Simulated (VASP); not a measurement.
# CoO (Fm-3m) in VASP: a series of runs

Runs on CoO. Level: PBE+U. Tasks: single point, relaxation of cell and atoms.

Program: VASP 6.6.1. These are calculated values, not measurements. Logs are shortened: lines on timing, memory, paths and dates and some standing lists are left out, and cuts for length are marked.

## Step 1: The cell of the first run

It takes space group Fm-3m (No. 225, cubic). The conventional cell has a = 4.271 Å, b = 4.271 Å, c = 4.271 Å, α = 90.00°, β = 90.00°, γ = 90.00°. Co (site symmetry m-3m) has 6 O at 2.14 Å within 2.8 Å. Within 2.8 Å of O (site symmetry m-3m) lie 6 Co at 2.14 Å.

## Step 2: Single point, PBE+U, collinear spin, ferromagnetic start

The input, INCAR:

```
ALGO = Normal
EDIFF = 1E-6
ENCUT = 600
GGA = PE
GGA_COMPAT = False
ISIF = 2
ISMEAR = 0
ISPIN = 2
LASPH = True
LCHARG = True
LDAU = True
LDAUJ = 0 0
LDAUL = 2 -1
LDAUPRINT = 1
LDAUTYPE = 2
LDAUU = 3.3 0
LELF = True
LMAXMIX = 4
LORBIT = 11
LREAL = False
LVHAR = True
LWAVE = False
MAGMOM = 2.79 0.28
NBANDS = 18
NELM = 200
PREC = Accurate
SIGMA = 0.2
```

The input, KPOINTS:

```
k-points
0
Gamma
  16 16 16
```

The input, POSCAR:

```
CoO
1.0
    0.0000000000      2.1356283971      2.1356283971
    2.1356283971      0.0000000000      2.1356283971
    2.1356283971      2.1356283971      0.0000000000
Co O
1 1
Direct
    0.0000000000      0.0000000000      0.0000000000
    0.5000000000      0.5000000000      0.5000000000
```

Potentials or basis: VASP PAW PBE potentials, release 64 (Co, O).

Started as:

```
$ cat potpaw_PBE.64/Co/POTCAR potpaw_PBE.64/O/POTCAR > POTCAR
$ mpirun -np 1 vasp_std > vasp.out
```

OUTCAR:

```text
EDIFF = 1E-6
   ENCUT = 600
   GGA = PE
   ISIF = 2
   ISMEAR = 0
   ISPIN = 2
   LASPH = True
   LORBIT = 11
   LREAL = False
   NELM = 200
   PREC = Accurate

 ion  position               nearest neighbor table
   1  0.000  0.000  0.000-   2 2.14   2 2.14   2 2.14   2 2.14   2 2.14   2 2.14
   2  0.500  0.500  0.500-   1 2.14   1 2.14   1 2.14   1 2.14   1 2.14   1 2.14

  LATTYP: Found a face centered cubic cell.
 ALAT       =     4.2712567942

  Lattice vectors:

 A1 = (   0.0000000000,   2.1356283971,   2.1356283971)
 A2 = (   2.1356283971,   0.0000000000,   2.1356283971)
 A3 = (   2.1356283971,   2.1356283971,   0.0000000000)

Analysis of symmetry for initial positions (statically):
=====================================================================
 Subroutine PRICEL returns:
 Original cell was already a primitive cell.

 Routine SETGRP: Setting up the symmetry group for a
 face centered cubic supercell.

 Subroutine GETGRP returns: Found 48 space group operations
 (whereof 48 operations were pure point group operations)
 out of a pool of 48 trial point group operations.

The static configuration has the point symmetry O_h .

Analysis of symmetry for dynamics (positions and initial velocities):
=====================================================================
 Subroutine PRICEL returns:
 Original cell was already a primitive cell.

 Routine SETGRP: Setting up the symmetry group for a
 face centered cubic supercell.

 Subroutine GETGRP returns: Found 48 space group operations
 (whereof 48 operations were pure point group operations)
 out of a pool of 48 trial point group operations.

The dynamic configuration has the point symmetry O_h .

Analysis of structural, dynamic, and magnetic symmetry:
=====================================================================
 Subroutine PRICEL returns:
[... 174 lines left out ...]
  o =  0.1337  v =  0.0000  0.0000  0.0000  0.0000  0.0000  0.0000 -0.0000  0.0392  0.0000  0.9992      0.0000  0.0000  0.0000  0.0000  0.0000  0.0000  0.0000  0.0000  0.0000  0.0000
  o =  0.6559  v =  0.0000  0.0000  0.0000  0.0000  0.0000  1.0000  0.0000  0.0000  0.0000  0.0000      0.0000  0.0000  0.0000  0.0000  0.0000  0.0000  0.0000  0.0000  0.0000  0.0000
  o =  0.6559  v =  0.0000  0.0000  0.0000  0.0000  0.0000  0.0000  0.9457 -0.0000 -0.3250  0.0000      0.0000  0.0000  0.0000  0.0000  0.0000  0.0000  0.0000  0.0000  0.0000  0.0000
  o =  0.6559  v =  0.0000  0.0000  0.0000  0.0000  0.0000  0.0000  0.3250 -0.0000  0.9457  0.0000      0.0000  0.0000  0.0000  0.0000  0.0000  0.0000  0.0000  0.0000  0.0000  0.0000
  o =  0.9677  v =  1.0000  0.0000  0.0000  0.0000  0.0000  0.0000  0.0000  0.0000  0.0000  0.0000      0.0000  0.0000  0.0000  0.0000  0.0000  0.0000  0.0000  0.0000  0.0000  0.0000
  o =  0.9677  v =  0.0000 -0.5512  0.0000 -0.8344 -0.0000  0.0000  0.0000  0.0000  0.0000  0.0000      0.0000  0.0000  0.0000  0.0000  0.0000  0.0000  0.0000  0.0000  0.0000  0.0000
  o =  0.9677  v =  0.0000  0.8344 -0.0000 -0.5512  0.0000  0.0000  0.0000  0.0000  0.0000  0.0000      0.0000  0.0000  0.0000  0.0000  0.0000  0.0000  0.0000  0.0000  0.0000  0.0000
  o =  1.0102  v =  0.0000  0.0000  1.0000 -0.0000  0.0048  0.0000  0.0000  0.0000  0.0000  0.0000      0.0000  0.0000  0.0000  0.0000  0.0000  0.0000  0.0000  0.0000  0.0000  0.0000
  o =  1.0102  v =  0.0000 -0.0000 -0.0048 -0.0000  1.0000  0.0000  0.0000  0.0000  0.0000  0.0000      0.0000  0.0000  0.0000  0.0000  0.0000  0.0000  0.0000  0.0000  0.0000  0.0000

 number of electron      15.0000008 magnetization       2.9911906

 Free energy of the ion-electron system (eV)
  ---------------------------------------------------
  ext. energy  EPLUGINS =         0.00000000
  ---------------------------------------------------
  free energy    TOTEN  =       -11.34404472 eV

  energy without entropy =      -11.26248491  energy(sigma->0) =      -11.30326482

 E-fermi :   7.2526     XC(G=0): -12.3416

 val. band max:        7.2510383905   @ k =  -0.4375   0.3750   0.0625
 cond. band min:       7.2527008977   @ k =  -0.2500   0.1875   0.0000
 fundamental gap:      0.0016625073
 Fermi energy:         7.2526193654

 spin component 1

 k-point     1 :       0.0000    0.0000    0.0000
  band No.  band energies     occupation
      1     -12.1614      1.00000
      2       2.6861      1.00000
      3       2.6861      1.00000
      4       3.1414      1.00000
      5       3.1414      1.00000
      6       3.1414      1.00000
[... 1001 lines left out ...]
     17      31.4549      0.00000
     18      35.1080      0.00000

 [... further k-points ...]

------------------------ aborting loop because EDIFF is reached ----------------------------------------

  FORCE on cell =-STRESS in cart. coord.  units (eV):
  Direction    XX          YY          ZZ          XY          YZ          ZX
  --------------------------------------------------------------------------------------
  -------------------------------------------------------------------------------------
  Total       -0.3609080     -0.3609080     -0.3609080      0.0000000     -0.0000000      0.0000000
  in kB      -29.6824715    -29.6824715    -29.6824715      0.0000000     -0.0000000      0.0000000
  external PRESSURE =     -29.6824715 kB  Pullay stress =       0.0000000 kB

 VOLUME and BASIS-vectors are now :
 -----------------------------------------------------------------------------
  energy-cutoff  :      600.00
  volume of cell :       19.48
      direct lattice vectors                 reciprocal lattice vectors
     0.000000000  2.135628397  2.135628397    -0.234123128  0.234123128  0.234123128
     2.135628397  0.000000000  2.135628397     0.234123128 -0.234123128  0.234123128
     2.135628397  2.135628397  0.000000000     0.234123128  0.234123128 -0.234123128

 POSITION                                       TOTAL-FORCE (eV/Angst)
 -----------------------------------------------------------------------------------
      0.00000      0.00000      0.00000         0.000000      0.000000      0.000000
      2.13563      2.13563      2.13563        -0.000000     -0.000000     -0.000000
 -----------------------------------------------------------------------------------
    total drift:                                0.000000     -0.000000     -0.000000

  FREE ENERGIE OF THE ION-ELECTRON SYSTEM (eV)
  ---------------------------------------------------
  free  energy   TOTEN  =       -11.3440447205 eV

  energy  without entropy=      -11.2624849134  energy(sigma->0) =      -11.30326482

 total charge

# of ion       s       p       d       tot
------------------------------------------
    1        0.295   0.357   7.135   7.786
    2        1.549   3.445   0.000   4.994
--------------------------------------------------
tot          1.844   3.801   7.135  12.780

 magnetization (x)

# of ion       s       p       d       tot
------------------------------------------
    1        0.021   0.017   2.688   2.726
    2        0.023   0.229   0.000   0.252
--------------------------------------------------
tot          0.044   0.246   2.688   2.978
```

Wall time 2 min (1 thread of Oxide Virtual Turin-like, shared host); peak memory 0.19 GiB.

Results:

```
Free energy                                           : -11.3440 eV
Pressure                                              : -3.0 GPa
Band gap on the k mesh                                : zero (filled and empty bands overlap)
Net moment                                            : 2.99 μB per cell
Site moments                                          : Co +2.73; O +0.25 μB
Valence electrons inside the program's atomic spheres : Co 7.79; O 4.99
```

Levels at points of the mesh, in eV from the Fermi level:
Spin up:
```
           k point  band 5  band 6  band 7  band 8  band 9  band 10  band 11  band 12  band 13  band 14
(0.00, 0.00, 0.00)   -4.11   -4.11   -2.35   -2.35   -2.35     1.56    17.43    17.71    17.71    17.71
(0.50, 0.00, 0.00)   -3.49   -3.49   -2.59   -0.14   -0.14     5.64     9.85    13.92    13.92    20.29
(0.50, 0.50, 0.00)   -3.68   -3.58   -3.58   -3.21   -3.21     6.31    10.44    11.41    16.25    16.25
```
Spin down:
| k point | band 3 | band 4 | band 5 | band 6 | band 7 | band 8 | band 9 | band 10 |
| --- | --- | --- | --- | --- | --- | --- | --- | --- |
| (0.00, 0.00, 0.00) | -1.87 | -1.87 | -1.10 | -1.10 | -1.10 | 1.80 | 1.80 | 2.08 |
| (0.50, 0.00, 0.00) | -3.67 | -3.67 | -0.08 | -0.08 | 0.22 | 4.15 | 4.15 | 5.90 |
| (0.50, 0.50, 0.00) | -3.13 | -3.13 | -2.14 | 0.06 | 0.06 | 2.29 | 2.67 | 7.26 |

Eigenvalues of the final occupation matrices:
| site | spin | trace | eigenvalues |
| --- | --- | --- | --- |
| site 1 d | 1 | 4.92 | 0.97 0.97 0.97 1.01 1.01 |
| site 1 d | 2 | 2.24 | 0.13 0.13 0.66 0.66 0.66 |

Caveat: a cell with one magnetic atom can't hold antiferromagnetic order, which such compounds often take. The state reached can hang on the start; a lower one may exist.

## Step 3: Relaxation of cell and atoms, PBE+U, collinear spin, ferromagnetic start

The input, INCAR:

```
SYSTEM = CoO
ALGO = Normal ; EDIFF = 1E-7
EDIFFG = -0.001 ; ENCUT = 600
GGA = PE ; GGA_COMPAT = .False.
IBRION = 2 ; ISIF = 3
ISMEAR = 0 ; ISPIN = 2
LASPH = .True. ; LCHARG = .False.
LDAU = .True. ; LDAUJ = 0 0
LDAUL = 2 -1 ; LDAUPRINT = 1
LDAUTYPE = 2 ; LDAUU = 3.3 0
LMAXMIX = 4 ; LORBIT = 11
LREAL = .False. ; LWAVE = .False.
MAGMOM = 2.79 0.28 ; NELM = 200
NELMIN = 4 ; NSW = 80
PREC = Accurate ; SIGMA = 0.2
```

The input, KPOINTS:

```
k-points
0
Gamma
  16 16 16
  0 0 0
```

The input, POSCAR:

```
CoO
1.0
    0.0000000000      2.1356021795      2.1356021795
    2.1356021795      0.0000000000      2.1356021795
    2.1356021795      2.1356021795      0.0000000000
Co O
1 1
Direct
    0.0000000000      0.0000000000      0.0000000000
    0.5000000000      0.5000000000      0.5000000000
```

Potentials or basis: VASP PAW PBE potentials, release 64 (Co, O).

Started as:

```
$ cat potpaw_PBE.64/Co/POTCAR potpaw_PBE.64/O/POTCAR > POTCAR
$ mpirun -np 1 vasp_std > vasp.out
```

Run time: 3.6 min. Hardware: 1 thread of Oxide Virtual Turin-like, shared host; peak memory 0.18 GiB.

Results (log left out):

```
Free energy                                           : -11.3469 eV
Relaxed volume                                        : 9.58 Å³/atom
Relaxed cell                                          : a = 3.004 Å, b = 3.004 Å, c = 3.004 Å, α = 60.00°, β = 60.00°, γ = 60.00°
Space group after relaxing (to 0.1 Å)                 : Fm-3m (No. 225)
Energy gained by relaxing                             : 1.4 meV/atom
Ionic steps                                           : 3
Pressure after relaxing                               : 0.0 GPa
Band gap on the k mesh                                : zero (filled and empty bands overlap)
Net moment                                            : 2.99 μB per cell
Site moments                                          : Co +2.72; O +0.25 μB
Valence electrons inside the program's atomic spheres : Co 7.81; O 5.00
```

The path:
| step | energy change (eV) | largest force (eV/Å) | pressure (GPa) | volume (Å³) |
| --- | --- | --- | --- | --- |
| 1 | 0.0000 | 0.0000 | -2.83 | 19.48 |
| 2 | -0.0020 | 0.0000 | 1.63 | 19.00 |
| 3 | -0.0028 | 0.0000 | 0.01 | 19.17 |

Final structure:
```yaml
crystal:
  lattice:
    - [0.00000, 2.12411, 2.12411]
    - [2.12411, 0.00000, 2.12411]
    - [2.12411, 2.12411, 0.00000]
  atoms:
    - { symbol: Co, position: [0.00000, 0.00000, 0.00000] }
    - { symbol: O, position: [0.50000, 0.50000, 0.50000] }
```

Levels at points of the mesh, in eV from the Fermi level:
Spin up:
```tsv
k point	band 6	band 7	band 8	band 9	band 10	band 11	band 12	band 13
(0.00, 0.00, 0.00)	-4.14	-2.42	-2.42	-2.42	1.64	17.48	17.81	17.81
(0.50, 0.00, 0.00)	-3.50	-2.59	-0.12	-0.12	5.68	10.00	14.02	14.02
(0.50, 0.50, 0.00)	-3.66	-3.66	-3.21	-3.21	6.42	10.54	11.47	16.44
```
Spin down:
```tsv
k point	band 3	band 4	band 5	band 6	band 7	band 8	band 9	band 10
(0.00, 0.00, 0.00)	-1.94	-1.94	-1.13	-1.13	-1.13	1.77	1.77	2.16
(0.50, 0.00, 0.00)	-3.77	-3.77	-0.09	-0.09	0.22	4.19	4.19	5.93
(0.50, 0.50, 0.00)	-3.21	-3.21	-2.21	0.06	0.06	2.27	2.69	7.36
```

Eigenvalues of the final occupation matrices:
| site | spin | trace | eigenvalues |
| --- | --- | --- | --- |
| site 1 d | 1 | 4.93 | 0.97 0.97 0.97 1.01 1.01 |
| site 1 d | 2 | 2.24 | 0.14 0.14 0.66 0.66 0.66 |

Caveat: a cell with one magnetic atom can't hold antiferromagnetic order, which such compounds often take. The state reached can hang on the start; a lower one may exist.
